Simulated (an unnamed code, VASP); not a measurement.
**One calculation of SiO2, two programs**

Contents of INCAR:

```
PREC = Accurate
ENCUT = 910
EDIFF = 1E-6
ISMEAR = 0
SIGMA = 0.05
LREAL = F
LASPH = T
NELM = 120
ALGO = Normal
ISIF = 2
LWAVE = F
LCHARG = T
LELF = T
LVHAR = T
NBANDS = 25
GGA_COMPAT = F
```

Contents of KPOINTS:

```
regular mesh
0
Gamma
  6 6 8
```

POSCAR

```
SiO2
1.0
    4.2549000000      0.0000000000      0.0000000000
    0.0000000000      4.2549000000      0.0000000000
    0.0000000000      0.0000000000      2.3420000000
Si O
2 4
Direct
    0.5000000000      0.5000000000      0.5000000000
    0.0000000000      0.0000000000      0.0000000000
    0.6944252994      0.6944252994      0.0000000000
    0.1944252994      0.8055747006      0.5000000000
    0.3055747006      0.3055747006      0.0000000000
    0.8055747006      0.1944252994      0.5000000000
```

Input for the unnamed code:

```yaml
crystal:
  lattice:
    - [4.2549, 0.0, 0.0]
    - [0.0, 4.2549, 0.0]
    - [0.0, 0.0, 2.342]
  atoms:
    - { symbol: Si, position: [0.5, 0.5, 0.5] }
    - { symbol: Si, position: [0.0, 0.0, 0.0] }
    - { symbol: O, position: [0.6944252994, 0.6944252994, 0.0] }
    - { symbol: O, position: [0.1944252994, 0.8055747006, 0.5] }
    - { symbol: O, position: [0.3055747006, 0.3055747006, 0.0] }
    - { symbol: O, position: [0.8055747006, 0.1944252994, 0.5] }
basis:
  ecutwfc: 520.0
kpoints:
  mp_grid: { grid: [6, 6, 8] }
hamiltonian:
  xc: lda
  pseudopotentials: { kind: paw, paw: { folder: soft_1 } }
scf:
  occupations: { method: gaussian, width: 0.05 }
output:
  forces: true
  stress: true
  eigenvalues: true
```

Alike in both runs: task single point; functional LDA; k mesh 6 × 6 × 8; occupations gaussian, width 0.05 eV; no spin polarisation.

```csv
,VASP,unnamed code
version,VASP 6.6.1,unnamed code
potentials or method,"VASP PAW LDA potentials, release 64 (Si, O_h), cutoff 910 eV","scalar-relativistic, plane waves, PAW"
valence electrons in the cell,32,32
```

```csv
,VASP,unnamed code,unnamed code less VASP
gap on the k mesh at the Fermi level (eV),7.21,7.21,-0.005
least direct gap on the mesh (eV),7.21,7.21,-0.005
rms of the force components (eV/Å),0.083,0.058,-0.0249
```

LDA's correlation is that of Perdew and Zunger in VASP and of Perdew and Wang (1992) in the unnamed code. Atom by atom the forces differ by 0.025 eV/Å (rms over components).

Noted on VASP's run: the cutoff is short for stress, so the pressure is rough.

Time and hardware:

- unnamed code: 4 s of wall time on 2 threads of an Arm Neoverse N1, started by `dft run input.yaml --threads 2 --pin off --max-ram 4096MiB --backend cpu --events-out ev --progress --plain --runs-dir out`.

Each run was timed once on a shared host, so it is rough. A run may also have computed things that aren't shown. The unnamed code was a development build.
